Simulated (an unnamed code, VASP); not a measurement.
# Two plane-wave programs on TaN

Contents of INCAR:

```
SYSTEM = TaN
PREC = Accurate
ENCUT = 600
EDIFF = 1E-6
ISMEAR = 0
SIGMA = 0.1
LREAL = .FALSE.
LASPH = .TRUE.
NELM = 80
ALGO = Normal
ISIF = 3
LWAVE = .FALSE.
LCHARG = .FALSE.
GGA = CA
IBRION = 2
NSW = 100
EDIFFG = -0.002
```

The input KPOINTS:

```
regular mesh
0
G
  24 24 20
  0 0 0
```

POSCAR

```
TaN
1.0
    2.9063959231      0.0000000000      0.0000000000
   -1.4531979615      2.5170127028      0.0000000000
    0.0000000000      0.0000000000      2.8523005582
Ta N
1 1
Direct
    0.0000000000      0.0000000000      0.5000000000
    0.6666666667      0.3333333333      0.0000000000
```

Input for the unnamed code:

```yaml
crystal:
  lattice:
    - [2.9063959231, 0.0, 0.0]
    - [-1.4531979615, 2.5170127028, 0.0]
    - [0.0, 0.0, 2.8523005582]
  atoms:
    - { symbol: Ta, position: [0.0, 0.0, 0.5] }
    - { symbol: "N", position: [0.6666666667, 0.3333333333, 0.0] }
basis:
  ecutwfc: 420
kpoints:
  mp_grid: { grid: [24, 24, 20] }
hamiltonian:
  xc: lda
  pseudopotentials: { kind: paw, paw: { folder: soft_1 } }
scf:
  occupations: { method: gaussian, width: 0.1 }
output:
  forces: true
  stress: true
  eigenvalues: true
relax:
  adjacent_minimum: "off"
  f_tol: 0.002
  max_steps: 80
  cell: { stress_tol: 0.02 }
```

Alike in both runs: task relaxation of cell and atoms; functional LDA; k mesh 24 × 24 × 20; occupations gaussian, width 0.1 eV; no spin polarisation.

|  | VASP | unnamed code |
| --- | --- | --- |
| version | VASP 6.6.1 | unnamed code |
| potentials or method | VASP PAW LDA potentials, release 64 (Ta_pv, N), cutoff 600 eV | scalar-relativistic, plane waves, PAW |
| valence electrons in the cell | 16 | 18 |

The unnamed code gave:

- gap on the k mesh at the Fermi level, each at its own relaxed structure (eV): none
- relaxed volume (Å³/atom): 10.43
- relaxed cell length with the largest relative difference (Å): 2.852

Task: Estimate VASP's values.

Result: gap on the k mesh at the Fermi level, each at its own relaxed structure (eV): none; relaxed volume (Å³/atom): 10.49; relaxed cell length with the largest relative difference (Å): 2.856.

LDA's correlation is that of Perdew and Zunger in VASP and of Perdew and Wang (1992) in the unnamed code. A gap of «none» marks a metal or a gap that the smearing closes. VASP's potentials hold 16 valence electrons a cell and the unnamed code's 18, so a difference there can come from the potentials and not from the codes.

Neither program's run includes spin-orbit coupling.

Cost of the runs:

- unnamed code: 21 s of wall time on 4 threads of an Intel Xeon Platinum 8259CL (Skylake/Cascade Lake), started by `dft run input.yaml --threads 4 --pin off --max-ram 10240MiB --backend cpu --events-out ev --progress --plain --runs-dir out`.

Each time is that of a single run on a shared host, so it is rough. The unnamed code's time covers its whole relaxation, of 4 steps. The unnamed code was a development build.
